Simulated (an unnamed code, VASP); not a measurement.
# Two plane-wave programs on BaSb7O12

File POSCAR:

```
BaSb7O12
1.0
    0.0000000000      5.5700000000      5.5700000000
    5.5700000000      0.0000000000      5.5700000000
    5.5700000000      5.5700000000      0.0000000000
Ba Sb O
1 7 12
Direct
    0.8640863948      0.8640863948      0.8640863948
    0.9020726775      0.3789703859      0.3789703859
    0.8761306792      0.8761306792      0.3564422788
    0.3789703859      0.9020726775      0.3789703859
    0.3564422788      0.8761306792      0.8761306792
    0.3728811460      0.3728811460      0.3728811460
    0.8761306792      0.3564422788      0.8761306792
    0.3789703859      0.3789703859      0.9020726775
    0.8022182073      0.1731329470      0.1731329470
    0.4487711180      0.0660872335      0.4487711180
    0.2747260046      0.7609151062      0.7609151062
    0.0677853820      0.4500748208      0.0677853820
    0.1731329470      0.8022182073      0.1731329470
    0.4487711180      0.4487711180      0.0660872335
    0.7609151062      0.2747260046      0.7609151062
    0.0677853820      0.0677853820      0.4500748208
    0.4500748208      0.0677853820      0.0677853820
    0.1731329470      0.1731329470      0.8022182073
    0.0660872335      0.4487711180      0.4487711180
    0.7609151062      0.7609151062      0.2747260046
```

File INCAR.step1:

```
SYSTEM = BaSb7O12
PREC = Accurate
ENCUT = 580
ISMEAR = -1
SIGMA = 0.01
LREAL = Auto
LASPH = .TRUE.
NELM = 200
ISPIN = 2
MAGMOM = 1 0 0 0 0 0 0 0 0 0 0 0 0 0 0 0 0 0 0 0
NBANDS = 114
GGA = PE
ALGO = Normal
EDIFF = 1E-5
LWAVE = .TRUE.
LCHARG = .FALSE.
GGA_COMPAT = .FALSE.
```

INCAR.step2

```
SYSTEM = BaSb7O12
PREC = Accurate
ENCUT = 580
EDIFF = 1E-7
ISMEAR = -1
SIGMA = 0.01
LREAL = Auto
LASPH = .TRUE.
NELM = 200
ALGO = Normal
ISIF = 2
LWAVE = .FALSE.
LCHARG = .FALSE.
ISPIN = 2
MAGMOM = 1 0 0 0 0 0 0 0 0 0 0 0 0 0 0 0 0 0 0 0
LORBIT = 11
METAGGA = R2SCAN
LMIXTAU = .TRUE.
LEFG = .TRUE.
NBANDS = 114
ISTART = 1
GGA_COMPAT = .FALSE.
```

File KPOINTS:

```
regular mesh
0
G
  3 3 3
  0 0 0
```

Input for the unnamed code:

```yaml
crystal:
  lattice:
    - [0.0, 5.57, 5.57]
    - [5.57, 0.0, 5.57]
    - [5.57, 5.57, 0.0]
  atoms:
    - { symbol: Ba, position: [0.8640863948, 0.8640863948, 0.8640863948], spin: 1.0 }
    - { symbol: Sb, position: [0.9020726775, 0.3789703859, 0.3789703859] }
    - { symbol: Sb, position: [0.8761306792, 0.8761306792, 0.3564422788] }
    - { symbol: Sb, position: [0.3789703859, 0.9020726775, 0.3789703859] }
    - { symbol: Sb, position: [0.3564422788, 0.8761306792, 0.8761306792] }
    - { symbol: Sb, position: [0.372881146, 0.372881146, 0.372881146] }
    - { symbol: Sb, position: [0.8761306792, 0.3564422788, 0.8761306792] }
    - { symbol: Sb, position: [0.3789703859, 0.3789703859, 0.9020726775] }
    - { symbol: O, position: [0.8022182073, 0.173132947, 0.173132947] }
    - { symbol: O, position: [0.448771118, 0.0660872335, 0.448771118] }
    - { symbol: O, position: [0.2747260046, 0.7609151062, 0.7609151062] }
    - { symbol: O, position: [0.067785382, 0.4500748208, 0.067785382] }
    - { symbol: O, position: [0.173132947, 0.8022182073, 0.173132947] }
    - { symbol: O, position: [0.448771118, 0.448771118, 0.0660872335] }
    - { symbol: O, position: [0.7609151062, 0.2747260046, 0.7609151062] }
    - { symbol: O, position: [0.067785382, 0.067785382, 0.4500748208] }
    - { symbol: O, position: [0.4500748208, 0.067785382, 0.067785382] }
    - { symbol: O, position: [0.173132947, 0.173132947, 0.8022182073] }
    - { symbol: O, position: [0.0660872335, 0.448771118, 0.448771118] }
    - { symbol: O, position: [0.7609151062, 0.7609151062, 0.2747260046] }
magnetization:
  spin_polarized: true
kpoints:
  mp_grid: { grid: [3, 3, 3] }
scf:
  occupations: { method: fermi_dirac, width: 0.01 }
hamiltonian:
  xc: r2scan
  pseudopotentials: { kind: paw }
output:
  forces: true
  stress: true
  populations: true
  efg:
    quadrupole_moments_barn: { Ba: 0.236, Sb: -0.543, O: -0.02558 }
    contact_densities: true
```

Alike in both runs: task electric field gradients; functional r2SCAN; k mesh 3 × 3 × 3; occupations fermi-dirac, width 0.01 eV; collinear spin.

|  | VASP | unnamed code |
| --- | --- | --- |
| version | VASP 6.6.1 | unnamed code |
| potentials or method | VASP PAW PBE potentials, release 64 (Ba_sv, Sb_d_GW, O) | plane-wave PAW, scalar-relativistic |
| plane-wave cutoff (eV) | 580 | 500 |
| valence electrons in the cell | 187 | 187 |

The unnamed code gave:

```
rms of the force components (eV/Å)                            : 0.263
net moment per atom (μB)                                      : 0.05
size of the moment on the site where the two differ most (μB) : 0.03
size of Vzz on the site where it differs most (V/Å²)          : 173.8
```

Question: Which values does VASP return?

Answer: rms of the force components (eV/Å): 0.225; net moment per atom (μB): 0.05; size of the moment on the site where the two differ most (μB): 0.09; size of Vzz on the site where it differs most (V/Å²): 182.7.

VASP's potentials were made for PBE, not for r2SCAN. Site moments also hang on the region over which each program counts them. Atom by atom the forces differ by 0.053 eV/Å (rms over components). With one functional, cell and mesh, what is left measures potentials, basis and numerics. The unnamed code's warnings: stability check not made.

Neither program's run includes spin-orbit coupling.

Run times:

- unnamed code: 223 s of wall time on 1 thread of an Arm Neoverse V2, started by `dft run input.yaml --threads 1 --pin off --max-ram 3072MiB --backend cpu --events-out ev --progress --plain --runs-dir out`.

Each time is that of a single run on a host shared with other jobs, which can slow it. A run may also have computed things that aren't shown. The unnamed code was a development build.
